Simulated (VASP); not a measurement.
# Ta4C3 (Pm-3m) in VASP: relaxation of cell and atoms with PBEsol

Aim: the relaxation of cell and atoms of Ta4C3 with PBEsol.

Everything below comes from runs of VASP 6.6.1. Logs are shortened: lines on timing, memory, paths and dates and some standing lists are left out, and cuts for length are marked.

### 1 The cell of the first run

It takes space group Pm-3m (No. 221, cubic). The conventional cell has a = 4.404 Å, b = 4.404 Å, c = 4.404 Å, α = 90.00°, β = 90.00°, γ = 90.00°. Ta (site symmetry 4/mmm) has 4 C at 2.20 Å within 2.9 Å. Within 2.9 Å of Ta (site symmetry m-3m) lie 6 C at 2.20 Å. Within 2.9 Å of C (site symmetry 4/mmm) lie 6 Ta at 2.20 Å.

### 2 Relaxation of cell and atoms, PBEsol

INCAR reads:

```
SYSTEM = Ta4C3
ALGO = Normal ; EDIFF = 1E-7
EDIFFG = -0.005 ; ENCUT = 600
GGA = PS ; IBRION = 2
ISIF = 3 ; ISMEAR = 0
LASPH = .True. ; LCHARG = .False.
LREAL = .False. ; LWAVE = .False.
NELM = 60 ; NSW = 100
PREC = Accurate ; SIGMA = 0.1
```

KPOINTS reads:

```
k-points
0
Gamma
  8 8 8
  0 0 0
```

POSCAR reads:

```
Ta4C3
1.0
    4.4044711779      0.0000000000      0.0000000000
    0.0000000000      4.4044711779      0.0000000000
    0.0000000000      0.0000000000      4.4044711779
Ta C
4 3
Direct
    0.0000000000      0.5000000000      0.5000000000
    0.5000000000      0.0000000000      0.5000000000
    0.5000000000      0.5000000000      0.0000000000
    0.0000000000      0.0000000000      0.0000000000
    0.5000000000      0.0000000000      0.0000000000
    0.0000000000      0.5000000000      0.0000000000
    0.0000000000      0.0000000000      0.5000000000
```

Potentials or basis: VASP PAW PBE potentials, release 64 (Ta_pv, C).

Run with:

```console
$ cat potpaw_PBE.64/Ta_pv/POTCAR potpaw_PBE.64/C/POTCAR > POTCAR
$ mpirun -np 1 vasp_std > vasp.out
```

OUTCAR:

```text
SYSTEM = Ta4C3
   EDIFF = 1E-7
   EDIFFG = -0.005
   ENCUT = 600
   GGA = PS
   IBRION = 2
   ISIF = 3
   ISMEAR = 0
   LASPH = .True.
   LREAL = .False.
   NELM = 60
   NSW = 100
   PREC = Accurate

 ion  position               nearest neighbor table
   1  0.000  0.500  0.500-   6 2.20   7 2.20   6 2.20   7 2.20   3 3.11   3 3.11   4 3.11   4 3.11
                             2 3.11   4 3.11   2 3.11   4 3.11   2 3.11   3 3.11   3 3.11   2 3.11
   2  0.500  0.000  0.500-   5 2.20   7 2.20   5 2.20   7 2.20   3 3.11   3 3.11   4 3.11   4 3.11
                             1 3.11   3 3.11   3 3.11   1 3.11   4 3.11   1 3.11   4 3.11   1 3.11
   3  0.500  0.500  0.000-   5 2.20   6 2.20   5 2.20   6 2.20   2 3.11   1 3.11   2 3.11   2 3.11
                             4 3.11   4 3.11   2 3.11   1 3.11   4 3.11   1 3.11   1 3.11   4 3.11
   4  0.000  0.000  0.000-   5 2.20   6 2.20   7 2.20   7 2.20   6 2.20   5 2.20   1 3.11   2 3.11
                             1 3.11   1 3.11   3 3.11   2 3.11   1 3.11   2 3.11   3 3.11   3 3.11
   5  0.500  0.000  0.000-   2 2.20   3 2.20   4 2.20   2 2.20   3 2.20   4 2.20
   6  0.000  0.500  0.000-   1 2.20   3 2.20   4 2.20   1 2.20   4 2.20   3 2.20
   7  0.000  0.000  0.500-   1 2.20   2 2.20   4 2.20   4 2.20   1 2.20   2 2.20

  LATTYP: Found a simple cubic cell.
 ALAT       =     4.4044711779

  Lattice vectors:

 A1 = (   4.4044711779,   0.0000000000,   0.0000000000)
 A2 = (   0.0000000000,   4.4044711779,   0.0000000000)
 A3 = (   0.0000000000,   0.0000000000,   4.4044711779)

Analysis of symmetry for initial positions (statically):
=====================================================================
 Subroutine PRICEL returns:
 Original cell was already a primitive cell.

 Routine SETGRP: Setting up the symmetry group for a
 simple cubic supercell.

 Subroutine GETGRP returns: Found 48 space group operations
 (whereof 48 operations were pure point group operations)
 out of a pool of 48 trial point group operations.

The static configuration has the point symmetry O_h .

Analysis of symmetry for dynamics (positions and initial velocities):
=====================================================================
 Subroutine PRICEL returns:
 Original cell was already a primitive cell.

 Routine SETGRP: Setting up the symmetry group for a
 simple cubic supercell.

 Subroutine GETGRP returns: Found 48 space group operations
 (whereof 48 operations were pure point group operations)
 out of a pool of 48 trial point group operations.

The dynamic configuration has the point symmetry O_h .

 Subroutine INISYM returns: Found 48 space group operations
 (whereof 48 operations are pure point group operations),
 and found     1 'primitive' translations

----------------------------------------------------------------------------------------

                                     Primitive cell

  volume of cell :      85.4439

  direct lattice vectors                    reciprocal lattice vectors
     4.404471178  0.000000000  0.000000000     0.227042012  0.000000000  0.000000000
     0.000000000  4.404471178  0.000000000     0.000000000  0.227042012  0.000000000
     0.000000000  0.000000000  4.404471178     0.000000000  0.000000000  0.227042012

  length of vectors
     4.404471178  4.404471178  4.404471178     0.227042012  0.227042012  0.227042012

  position of ions in fractional coordinates (direct lattice)
     0.000000000  0.500000000  0.500000000
     0.500000000  0.000000000  0.500000000
     0.500000000  0.500000000  0.000000000
     0.000000000  0.000000000  0.000000000
     0.500000000  0.000000000  0.000000000
     0.000000000  0.500000000  0.000000000
     0.000000000  0.000000000  0.500000000

  ion indices of the primitive-cell ions
   primitive index   ion index
                 1           1
                 2           2
                 3           3
                 4           4
                 5           5
                 6           6
                 7           7

----------------------------------------------------------------------------------------

 KPOINTS: k-points

Automatic generation of k-mesh.
 Grid dimensions read from file:
 generate k-points for:    8    8    8

 Generating k-lattice:

  Cartesian coordinates                     Fractional coordinates (reciprocal lattice)
     0.028380252  0.000000000  0.000000000     0.125000000  0.000000000  0.000000000
     0.000000000  0.028380252  0.000000000     0.000000000  0.125000000  0.000000000
     0.000000000  0.000000000  0.028380252     0.000000000  0.000000000  0.125000000

  Length of vectors
     0.028380252  0.028380252  0.028380252

  Shift w.r.t. Gamma in fractional coordinates (k-lattice)
     0.000000000  0.000000000  0.000000000

 Subroutine IBZKPT returns following result:
 ===========================================

 Found     35 irreducible k-points:

 Following reciprocal coordinates:
            Coordinates               Weight
  0.000000  0.000000  0.000000      1.000000
  0.125000  0.000000  0.000000      6.000000
  0.250000  0.000000  0.000000      6.000000
  0.375000  0.000000  0.000000      6.000000
  0.500000  0.000000  0.000000      3.000000
  0.125000  0.125000  0.000000     12.000000
[... 16 lines left out ...]
  0.375000  0.375000  0.125000     24.000000
  0.500000  0.375000  0.125000     24.000000
 [... further k-points ...]
   k-points           NKPTS =     35   k-points in BZ     NKDIM =     35   number of bands    NBANDS=     33
   number of dos      NEDOS =    301   number of ions     NIONS =      7
   total plane-waves  NPLWV =  46656
   dimension x,y,z NGX =    36 NGY =   36 NGZ =   36
   dimension x,y,z NGXF=    72 NGYF=   72 NGZF=   72
   ions per type =               4   3
   NGX,Y,Z   is equivalent  to a cutoff of  13.59, 13.59, 13.59 a.u.
   NGXF,Y,Z  is equivalent  to a cutoff of  27.18, 27.18, 27.18 a.u.
 SYSTEM =  Ta4C3
   PREC   = accura    normal or accurate (medium, high low for compatibility)
   ISTART =      0    job   : 0-new  1-cont  2-samecut
   ICHARG =      2    charge: 1-file 2-atom 10-const
   ISPIN  =      1    spin polarized calculation?
   LNONCOLLINEAR =      F non collinear calculations
   LSORBIT =      F    spin-orbit coupling
   LASPH  =      T    aspherical Exc in radial PAW
   ENCUT  =  600.0 eV  44.10 Ry    6.64 a.u.   8.80  8.80  8.80*2*pi/ulx,y,z
   NELM   =     60;   NELMIN=  2; NELMDL= -5     # of ELM steps
   EDIFF  = 0.1E-06   stopping-criterion for ELM
   LREAL  =      F    real-space projection
   EDIFFG = -.5E-02   stopping-criterion for IOM
   NSW    =    100    number of steps for IOM
   IBRION =      2    ionic relax: 0-MD 1-quasi-New 2-CG
   NFREE  =      1    steps in history (QN), initial steepest desc. (CG)
   ISIF   =      3    stress and relaxation
   ISYM   =      2    0-nonsym 1-usesym 2-fastsym
   POTIM  = 0.5000    time-step for ionic-motion
   TEBEG  =    0.0;   TEEND  =   0.0 temperature during run
   PSTRESS=    0.0 pullay stress
   NELECT =      56.0000    total number of electrons
   NUPDOWN=      -1.0000    fix difference up-down
   EMIN   =  10.00;   EMAX   =-10.00  energy-range for DOS
   EFERMI =   0.00;   METHOD = LEGACY
   ISMEAR =     0;   SIGMA  =   0.10  broadening in eV -4-tet -1-fermi 0-gaus
   EFERMI_NEDOS =   21; number of points for ismear=-14 and -15
   IALGO  =     38    algorithm
   IMIX   =      4    mixing-type and parameters
     AMIX     =   0.40;   BMIX     =  1.00
     AMIX_MAG =   1.60;   BMIX_MAG =  1.00
  volume/ion in A,a.u.               =      12.21        82.37
  Fermi-wavevector in a.u.,A,eV,Ry     =   1.422035  2.687257 27.513492  2.022185
  Thomas-Fermi vector in A             =   2.542782
   LORBIT       =      0    0 simple, 1 ext, 2 COOP (PROOUT), +10 PAW based schemes
   GGA     = PS    functional components
   LHFCALC =     F    Hartree Fock is set to
   AEXX    =    0.0000 exact exchange contribution
   IVDW    =     0    specifies the selected vdW correction
   LEPSILON=     F    determine dielectric tensor
   LRPA    =     F    only Hartree local field effects (RPA)
 conjugate gradient relaxation of ions
 non-spin polarized calculation
 Gauss-broadening in eV      SIGMA  =   0.10
  energy-cutoff  :      600.00
  volume of cell :       85.44
 maximum number of plane-waves:      2897
 NGX is ok and might be reduce to    36

--------------------------------------- Ionic step        1  -------------------------------------------

 number of electron      56.0000020 magnetization

 Free energy of the ion-electron system (eV)
  ---------------------------------------------------
  ext. energy  EPLUGINS =         0.00000000
  ---------------------------------------------------
  free energy    TOTEN  =       -82.76640964 eV

  energy without entropy =      -82.74988056  energy(sigma->0) =      -82.75814510

------------------------ aborting loop because EDIFF is reached ----------------------------------------

  FORCE on cell =-STRESS in cart. coord.  units (eV):
  Direction    XX          YY          ZZ          XY          YZ          ZX
  --------------------------------------------------------------------------------------
  -------------------------------------------------------------------------------------
  Total        0.1180015      0.1180015      0.1180015      0.0000000      0.0000000      0.0000000
  in kB        2.2126709      2.2126709      2.2126709      0.0000000      0.0000000      0.0000000
  external PRESSURE =       2.2126709 kB  Pullay stress =       0.0000000 kB
[... 67 lines left out ...]
  energy  without entropy=      -82.7496204337  energy(sigma->0) =      -82.75790900

--------------------------------------- Ionic step        3  -------------------------------------------

 number of electron      56.0000020 magnetization

 Free energy of the ion-electron system (eV)
  ---------------------------------------------------
  ext. energy  EPLUGINS =         0.00000000
  ---------------------------------------------------
  free energy    TOTEN  =       -82.76645004 eV

  energy without entropy =      -82.74990706  energy(sigma->0) =      -82.75817855

 E-fermi :   7.1104     XC(G=0): -13.0996

 val. band max:        7.1080328857   @ k =   0.5000   0.5000   0.5000
 cond. band min:       7.1907447414   @ k =   0.3750   0.0000   0.0000
 fundamental gap:      0.0827118557
 Fermi energy:         7.1104213403

 k-point     1 :       0.0000    0.0000    0.0000
  band No.  band energies     occupation
      1     -28.0385      2.00000
      2     -28.0385      2.00000
      3     -28.0385      2.00000
      4     -27.4087      2.00000
      5     -27.4087      2.00000
      6     -27.4087      2.00000
[... 853 lines left out ...]
     32       9.4775      0.00000
     33      10.3054      0.00000

 [... further k-points ...]
[... 5 lines left out ...]
  --------------------------------------------------------------------------------------
  -------------------------------------------------------------------------------------
  Total        0.0025157      0.0025157      0.0025157      0.0000000     -0.0000000     -0.0000000
  in kB        0.0471399      0.0471399      0.0471399      0.0000000     -0.0000000     -0.0000000
  external PRESSURE =       0.0471399 kB  Pullay stress =       0.0000000 kB
[... 22 lines left out ...]
  FREE ENERGIE OF THE ION-ELECTRON SYSTEM (eV)
  ---------------------------------------------------
  free  energy   TOTEN  =       -82.7664500404 eV

  energy  without entropy=      -82.7499070617  energy(sigma->0) =      -82.75817855

 reached required accuracy - stopping structural energy minimisation
```

Wall time 2.2 min (1 thread of Intel Xeon 8481C, shared host); peak memory 0.28 GiB.

What came out:

```
Free energy                           : -82.7665 eV
Relaxed volume                        : 12.21 Å³/atom
Relaxed cell                          : a = 4.405 Å, b = 4.405 Å, c = 4.405 Å, α = 90.00°, β = 90.00°, γ = 90.00°
Space group after relaxing (to 0.1 Å) : Pm-3m (No. 221)
Energy gained by relaxing             : 0.0 meV/atom
Ionic steps                           : 3
Pressure after relaxing               : 0.0 GPa
Band gap on the k mesh                : zero (bands 28 and 29 overlap by 1.02 eV)
```

Final structure:
```
Ta C
1.0
     4.40549    0.00000    0.00000
     0.00000    4.40549    0.00000
     0.00000    0.00000    4.40549
Ta C
4 3
Direct
  0.00000 0.50000 0.50000
  0.50000 0.00000 0.50000
  0.50000 0.50000 0.00000
  0.00000 0.00000 0.00000
  0.50000 0.00000 0.00000
  0.00000 0.50000 0.00000
  0.00000 0.00000 0.50000
```

Caveat: the PAW data sets were made with another functional, which shifts forces and pressure a little; spin-orbit coupling is left out, which moves the levels of the heavy elements.

The gap in the log of VASP goes by the Fermi energy; the results here count the filled bands.